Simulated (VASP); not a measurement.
PbF2: single point with PBE+D3(BJ)

Crystal: PbF2.

```
Pb F
1.0
     0.00000    2.97000    2.97000
     2.97000    0.00000    2.97000
     2.97000    2.97000    0.00000
Pb F
1 2
Direct
  0.00000 0.00000 0.00000
  0.25000 0.25000 0.25000
  0.75000 0.75000 0.75000
```

```
Program                : VASP 6.6.1
Task                   : single point
Functional             : PBE
Dispersion             : D3(BJ)
Potentials or basis    : VASP PAW PBE potentials, release 64 (Pb_d, F)
Cutoff                 : 600 eV
k mesh                 : 8 × 8 × 8
Occupations            : gaussian, width 0.01 eV
Spin                   : no spin polarisation
Dipole correction      : no
Further INCAR settings : ALGO = Normal; EDIFF = 1e-06; NBANDS = 21
```

```
Pressure                   : 0.6 GPa
Band gap on the k mesh     : 4.42 eV (least direct gap 4.56 eV)
Dispersion energy per atom : -0.153 eV
```

Levels at points of the mesh, in eV from the valence-band top:
| k point | band 12 | band 13 | band 14 | band 15 | band 16 | band 17 |
| --- | --- | --- | --- | --- | --- | --- |
| (0.00, 0.00, 0.00) | -1.94 | -1.94 | -1.94 | 6.77 | 6.77 | 6.77 |
| (0.50, 0.00, 0.00) | -2.11 | -2.11 | -0.03 | 5.03 | 7.65 | 7.65 |
| (0.50, 0.50, 0.00) | -1.52 | -1.52 | -0.15 | 4.42 | 7.88 | 7.88 |

Wall time 47 s on 1 thread of Intel(R) Xeon(R) Processor (Emerald Rapids) (shared host), peak memory 0.23 GiB.

Caveat: spin-orbit coupling is left out, which moves the levels of the heavy elements. A k mesh can miss the band edges.
